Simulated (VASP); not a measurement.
Mg4TlF3:

```xyz
8
Lattice="4.7912 0.0000 0.0000 0.0000 4.7912 0.0000 0.0000 0.0000 4.7912" Properties=species:S:1:pos:R:3 pbc="T T T"
Mg    2.3956    0.0000    0.0000
Mg    2.3956    2.3956    2.3956
Mg    0.0000    0.0000    2.3956
Mg    0.0000    2.3956    0.0000
Tl    0.0000    0.0000    0.0000
F     0.0000    2.3956    2.3956
F     2.3956    0.0000    2.3956
F     2.3956    2.3956    0.0000
```

The cell was generated, and may not be a known phase.

- Program: VASP 6.6.1
- Task: relaxation of cell and atoms
- Functional: PBE
- Potentials or basis: VASP PAW PBE potentials, release 64 (Mg, Tl_d, F)
- Cutoff: 600 eV
- k mesh: 4 × 4 × 4
- Occupations: gaussian, width 0.1 eV
- Spin: no spin polarisation

At the start: pressure 22.6 GPa; volume 13.75 Å³/atom.

Question: Where does the relaxation end?

Answer: Over 3 steps the energy falls by 224.0 meV/atom and the volume is 17.70 Å³/atom (+28.8 %); space group Pm-3m (No. 221, to 0.1 Å) before and after.

The path:
| step | energy change (eV) | largest force (eV/Å) | pressure (GPa) | volume (Å³) |
| --- | --- | --- | --- | --- |
| 1 | 0.0000 | 0.0000 | 22.56 | 109.98 |
| 2 | -1.7879 | 0.0000 | -0.65 | 143.76 |
| 3 | -1.7917 | 0.0000 | 0.10 | 141.62 |

Final structure:
```cif
data_structure
_symmetry_space_group_name_H-M 'P 1'
_symmetry_Int_Tables_number 1
_cell_length_a 5.2125
_cell_length_b 5.2125
_cell_length_c 5.2125
_cell_angle_alpha 90.000
_cell_angle_beta 90.000
_cell_angle_gamma 90.000
_cell_volume 141.62
loop_
_atom_site_label
_atom_site_type_symbol
_atom_site_fract_x
_atom_site_fract_y
_atom_site_fract_z
_atom_site_occupancy
Mg1 Mg 0.50000 0.00000 0.00000 1
Mg2 Mg 0.50000 0.50000 0.50000 1
Mg3 Mg 0.00000 0.00000 0.50000 1
Mg4 Mg 0.00000 0.50000 0.00000 1
Tl1 Tl 0.00000 0.00000 0.00000 1
F1 F 0.00000 0.50000 0.50000 1
F2 F 0.50000 0.00000 0.50000 1
F3 F 0.50000 0.50000 0.00000 1
```

Caveat: the volume moved by over 15 % at a fixed basis, so the end points are rough.

The PBE cell relaxation behind this (8 atoms in its input) took 2.7 min of wall time on one MPI rank of Intel Xeon 8481C. Command: `mpirun -np 1 vasp_std > vasp.out`. The host was shared, so the time is rough.
